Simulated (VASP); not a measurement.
Set up this calculation in VASP 6.6.1, as the native input.

- Task: single point
- Functional: PBE
- Potentials or basis: VASP PAW PBE potentials, release 64 (Sm_3, Nb_sv), 4f in core
- Cutoff: 500 eV
- k mesh: 10 × 10 × 6
- Occupations: gaussian, width 0.1 eV
- Spin: no spin polarisation
- Dipole correction: no
- Further INCAR settings: ALGO = Normal; EDIFF = 1e-06; NBANDS = 32

The structure of SmNb lies in POSCAR:

```
SmNb
1.0
    3.5169544761      0.0000000000      0.0000000000
    0.0000000000      3.5169544761      0.0000000000
    0.0000000000      0.0000000000      8.2497864925
Sm Nb
2 2
Direct
    0.5000000000      0.0000000000      0.8253256243
    0.0000000000      0.5000000000      0.1746743757
    0.5000000000      0.0000000000      0.4212303193
    0.0000000000      0.5000000000      0.5787696807
```

The input as run:

INCAR

```
SYSTEM = SmNb
  PREC = Accurate
  ENCUT = 500
  EDIFF = 1E-6
  ISMEAR = 0
  SIGMA = 0.1
  LREAL = .FALSE.
  LASPH = .TRUE.
  NELM = 200
  ALGO = Normal
  ISIF = 2
  LWAVE = .FALSE.
  LCHARG = .FALSE.
  GGA = PE
  NBANDS = 32
  GGA_COMPAT = .FALSE.
  LMAXMIX = 6
```

KPOINTS

```
Automatic mesh
0
G
  10 10 6
  0 0 0
```

Potentials or basis: VASP PAW PBE potentials, release 64 (Sm_3, Nb_sv), 4f in core.

Launch:

```console
$ cat potpaw_PBE.64/Sm_3/POTCAR potpaw_PBE.64/Nb_sv/POTCAR > POTCAR
$ mpirun -np 1 vasp_std > vasp.out
```

Results of the run:

The pressure is 0.2 GPa and the largest force is 0.027 eV/Å. The band gap on the k mesh is zero (bands 24 and 25 overlap by 1.18 eV).

Caveat: spin-orbit coupling is left out, which moves the levels of the heavy elements; the 4f electrons are frozen in the core, so they carry no moment and show no levels.

Wall time 4.4 min on 1 thread of AMD EPYC 7R13 Processor (Zen 3), with other jobs on the host, peak memory 0.32 GiB.
